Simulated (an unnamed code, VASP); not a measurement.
**WC in VASP and in the unnamed code**

INCAR

```
  PREC = Accurate
  ENCUT = 600
  EDIFF = 1E-7
  ISMEAR = -1
  SIGMA = 0.05
  LREAL = False
  LASPH = True
  NELM = 80
  ALGO = Normal
  ISIF = 3
  LWAVE = False
  LCHARG = False
  GGA = RE
  IBRION = 2
  NSW = 60
  EDIFFG = -0.01
```

The input KPOINTS:

```
regular mesh
0
Gamma
  10 10 6
```

Contents of POSCAR:

```
WC
1.0
    1.6403461100     -2.1180379000      0.0000000000
    1.6403461100      2.1180379000      0.0000000000
    0.0000000000      0.0000000000      4.3094211000
W C
1 1
Direct
    0.5000000000      0.5000000000      0.5000000000
    0.0000000000      0.0000000000      0.0000000000
```

Contents of input.yaml:

```yaml
crystal:
  lattice:
    - [1.64034611, -2.1180379, 0.0]
    - [1.64034611, 2.1180379, 0.0]
    - [0.0, 0.0, 4.3094211]
  atoms:
    - { symbol: W, position: [0.5, 0.5, 0.5] }
    - { symbol: C, position: [0.0, 0.0, 0.0] }
hamiltonian:
  xc: revpbe
  pseudopotentials: { kind: paw }
kpoints:
  mp_grid: { grid: [10, 10, 6] }
scf:
  occupations: { method: fermi_dirac, width: 0.05 }
output:
  forces: true
  stress: true
  eigenvalues: true
relax:
  f_tol: 0.01
  max_steps: 40
  cell: { stress_tol: 0.05 }
```

Alike in both runs: task relaxation of cell and atoms; functional revPBE; k mesh 10 × 10 × 6; occupations fermi-dirac, width 0.05 eV; no spin polarisation.

```csv
,VASP,unnamed code
version,VASP 6.6.1,unnamed code
potentials or method,"VASP PAW PBE potentials, release 64 (W_sv, C)",unnamed-code PAW
plane-wave cutoff (eV),600,420
valence electrons in the cell,18,18
```

```csv
,VASP,unnamed code,unnamed code less VASP
"gap on the k mesh at the Fermi level, each at its own relaxed structure (eV)",none,none,-
relaxed volume (Å³/atom),11.96,11.99,+0.027
relaxed length of the cell vector where the two differ most in proportion (Å),3.060,3.070,+0.0105
```

VASP's potentials were made for PBE, not for revPBE. A gap of «none» marks a metal or a gap that the smearing closes.

Spin-orbit coupling is off throughout. Noted on VASP's run: the volume moved by over 15 %. Noted on the unnamed code's run: the volume moved by over 15 %; the plane-wave basis is chosen anew once the cell has moved, so the energies of steps on either side of that aren't comparable.

Time and hardware:

- unnamed code: 27 s of wall time on 2 threads of an Arm Neoverse V2, started by `dft run input.yaml --threads 2 --pin off --max-ram 5632MiB --backend cpu --events-out ev --progress --plain --runs-dir out`.

Each run was timed once on a host shared with other jobs, which can slow it. The unnamed code's time covers its whole relaxation, of 20 steps. The unnamed code was a development build. These times show the scale of the cost.
